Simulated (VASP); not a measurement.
**TiAl: elastic constants with PBEsol+D3(BJ)**

Crystal: TiAl.

```xyz
2
Lattice="3.1791 0.0000 0.0000 0.0000 3.1791 0.0000 0.0000 0.0000 3.1791" Properties=species:S:1:pos:R:3 pbc="T T T"
Ti    0.0000    0.0000    0.0000
Al    1.5895    1.5895    1.5895
```

```yaml
Program: VASP 6.6.1
Task: elastic constants
Functional: PBEsol
Dispersion: D3(BJ)
Potentials_or_basis: VASP PAW PBE potentials, release 64 (Ti_sv, Al)
Cutoff: 600 eV
k_mesh: 6 × 6 × 6
Occupations: methfessel-paxton, width 0.1 eV
Spin: no spin polarisation
Dipole_correction: no
Ions_in_elastic_constants: relaxed
Further_INCAR_settings: ALGO = Normal; EDIFF = 1e-08; NBANDS = 14; IBRION = 6; POTIM = 0.015; NSW = 1; ISIF = 3
```

| Property | Result |
| --- | --- |
| Elastic constants C11, C12, C44 | 72, 113, 76 GPa |
| Voigt bulk modulus | 100 GPa |
| Highest phonon frequency at Γ | 312 cm⁻¹ |
| Dispersion energy per atom | -0.474 eV |

Phonon frequencies in cm⁻¹ (negative: imaginary):
| q point | frequencies |
| --- | --- |
| (0.000, 0.000, 0.000) | 0 0 0 312 312 312 |

Elastic tensor in Voigt notation (GPa, in the Cartesian axes of the cell as first typed):
```
 72 113 113   0   0   0
113  72 113   0   0   0
113 113  72   0   0   0
  0   0   0  76   0   0
  0   0   0   0  76   0
  0   0   0   0   0  76
```

Clamped-ion elastic tensor (GPa):
```
 72 113 113   0   0   0
113  72 113   0   0   0
113 113  72   0   0   0
  0   0   0  76   0   0
  0   0   0   0  76   0
  0   0   0   0   0  76
```

Wall time 9.9 min on 1 thread of Intel Xeon 8259CL, on a shared host, peak memory 0.23 GiB.

Note on the elastic constants: the cell is under a tension of 7.4 GPa (a pressure of −7.4 GPa), the mean of the first three numbers on OUTCAR's first "in kB" line. By convention, VASP's IBRION = 6 tables give the curvature of the energy in logarithmic strain, while the moduli and stability follow from the slopes of stress against strain. In a stressed cell the two differ by the pressure in the nine constants of the upper-left block (C11, C12, …, C33). So 7.4 GPa was taken from those nine, and the others, such as C44, are unchanged. That makes C11 72 GPa in place of 80, and the Voigt bulk modulus 100 GPa in place of 107.

Caveat: the cell is under stress, which shifts elastic constants; the elastic tensor has a negative eigenvalue, so either the cell is unstable as it stands or the mesh is too thin; the PAW data sets were made with another functional, which shifts forces and pressure a little.
